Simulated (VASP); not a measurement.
# Co (Im-3m) in VASP: further runs, part 2 of 2

VASP 6.6.1. Earlier steps stand in the parts before.

**4. Single point, BLYP**

This run uses another cell than the first one, of 11.06 Å³/atom, 1.087 times its volume.

The input, INCAR:

```
  PREC = Accurate
  ENCUT = 520
  EDIFF = 1E-6
  ISMEAR = -1
  SIGMA = 0.1
  LREAL = False
  LASPH = True
  NELM = 80
  ALGO = Normal
  ISIF = 2
  LWAVE = False
  LCHARG = False
  GGA = B5
  ALDAX = 1.0
  AGGAX = 1.0
  AGGAC = 1.0
  ALDAC = 0.0
  NBANDS = 10
```

The input, KPOINTS:

```
regular mesh
0
Gamma
  18 18 18
```

The input, POSCAR:

```
Co
1.0
   -1.4037292630      1.4037292630      1.4037292630
    1.4037292630     -1.4037292630      1.4037292630
    1.4037292630      1.4037292630     -1.4037292630
Co
1
Direct
    0.0000000000      0.0000000000      0.0000000000
```

Potentials or basis: VASP PAW PBE potentials, release 64 (Co).

Command:

```
$ cat potpaw_PBE.64/Co/POTCAR > POTCAR
$ mpirun -np 1 vasp_std > vasp.out
```

OUTCAR:

```text
PREC = Accurate
   ENCUT = 520
   EDIFF = 1E-6
   ISMEAR = -1
   LREAL = False
   LASPH = True
   NELM = 80
   ISIF = 2
   GGA = B5

 ion  position               nearest neighbor table
   1  0.000  0.000  0.000-

  LATTYP: Found a body centered cubic cell.
 ALAT       =     2.8074585260

  Lattice vectors:

 A1 = (  -1.4037292630,   1.4037292630,   1.4037292630)
 A2 = (   1.4037292630,  -1.4037292630,   1.4037292630)
 A3 = (   1.4037292630,   1.4037292630,  -1.4037292630)

Analysis of symmetry for initial positions (statically):
=====================================================================
 Subroutine PRICEL returns:
 Original cell was already a primitive cell.

 Routine SETGRP: Setting up the symmetry group for a
 body centered cubic supercell.

 Subroutine GETGRP returns: Found 48 space group operations
 (whereof 48 operations were pure point group operations)
 out of a pool of 48 trial point group operations.

The static configuration has the point symmetry O_h .

[... 161 lines left out ...]
 fundamental gap:      0.0071476134
 Fermi energy:        10.2709558736

 k-point     1 :       0.0000    0.0000    0.0000
  band No.  band energies     occupation
      1       1.8279      2.00000
      2       8.5554      2.00000
      3       8.5554      2.00000
      4       8.5554      2.00000
      5      10.0026      1.87212
      6      10.0026      1.87212
      7      36.2048      0.00000
      8      36.2048      0.00000
      9      36.2048      0.00000
     10      41.5244      0.00000
[... 287 lines left out ...]
 k-point    24 :       0.3889    0.1111   -0.0000
  band No.  band energies     occupation
      1       6.1799      2.00000
      2       7.5819      2.00000
      3       9.2033      1.99995
      4       9.9295      1.93629
      5      10.4238      0.35636
      6      12.2883      0.00000
      7      18.5329      0.00000
      8      26.8723      0.00000
      9      30.0902      0.00000
     10      35.9603      0.00000

 [... further k-points ...]

------------------------ aborting loop because EDIFF is reached ----------------------------------------

  FORCE on cell =-STRESS in cart. coord.  units (eV):
  Direction    XX          YY          ZZ          XY          YZ          ZX
  --------------------------------------------------------------------------------------
  -------------------------------------------------------------------------------------
  Total       -0.0132869     -0.0132869     -0.0132869     -0.0000000      0.0000000      0.0000000
  in kB       -1.9240870     -1.9240870     -1.9240870     -0.0000000      0.0000000      0.0000000
  external PRESSURE =      -1.9240870 kB  Pullay stress =       0.0000000 kB

 VOLUME and BASIS-vectors are now :
 -----------------------------------------------------------------------------
  energy-cutoff  :      520.00
  volume of cell :       11.06
      direct lattice vectors                 reciprocal lattice vectors
    -1.403729263  1.403729263  1.403729263     0.000000000  0.356194042  0.356194042
     1.403729263 -1.403729263  1.403729263     0.356194042  0.000000000  0.356194042
     1.403729263  1.403729263 -1.403729263     0.356194042  0.356194042  0.000000000

 POSITION                                       TOTAL-FORCE (eV/Angst)
 -----------------------------------------------------------------------------------
      0.00000      0.00000      0.00000         0.000000      0.000000      0.000000
 -----------------------------------------------------------------------------------
    total drift:                                0.000000      0.000000      0.000000

  FREE ENERGIE OF THE ION-ELECTRON SYSTEM (eV)
  ---------------------------------------------------
  free  energy   TOTEN  =        -5.6955216684 eV

  energy  without entropy=       -5.5788839191  energy(sigma->0) =       -5.63720279
```

stdout:

```text
POSCAR found type information on POSCAR Co
 POSCAR found :  1 types and       1 ions
 scaLAPACK will be used
 -----------------------------------------------------------------------------
|                                                                             |
|                                                                             |
|     You enforced a specific xc type in the INCAR file but a different       |
|     I HOPE YOU KNOW WHAT YOU ARE DOING!                                     |
|                                                                             |
 -----------------------------------------------------------------------------

 LDA part: xc-table for (Slater(with rela. corr.)+VWN5), standard interpolation
 POSCAR, INCAR and KPOINTS ok, starting setup
 FFT: planning ... GRIDC
 FFT: planning ... GRID_SOFT
 FFT: planning ... GRID
 WAVECAR not read
 entering main loop
```

Run time: 12 s. Hardware: 1 thread of Intel Xeon 6975P-C, shared host; peak memory 0.13 GiB.

Results:

```
Free energy : -5.6955 eV
Pressure    : -0.2 GPa
```

Caveat: the PAW data sets were made with another functional, which shifts forces and pressure a little; the run has no spin polarisation. Spin polarisation is off, so any magnetic state and its effect on volume and gap are missing.

**5. Overview**

| cell | gap on the mesh (eV) | pressure (GPa) |
| --- | --- | --- |
| a = 2.365 Å, angles 109.5°, 1 atom | none | 20.5 |
| a = 2.398 Å, angles 109.5°, 1 atom | none | 8.9 |
| a = 2.431 Å, angles 109.5°, 1 atom | none | -0.2 |

Alike in all rows: task single point; level BLYP; potentials or basis VASP PAW PBE potentials, release 64 (Co); no spin polarisation; k mesh 18 × 18 × 18; cutoff (eV) 520; smearing fermi-dirac 0.1 eV.

Caveats: the PAW data sets were made with another functional, which shifts forces and pressure a little; the run has no spin polarisation.

Absolute energies hang on the potentials; compare differences alone.
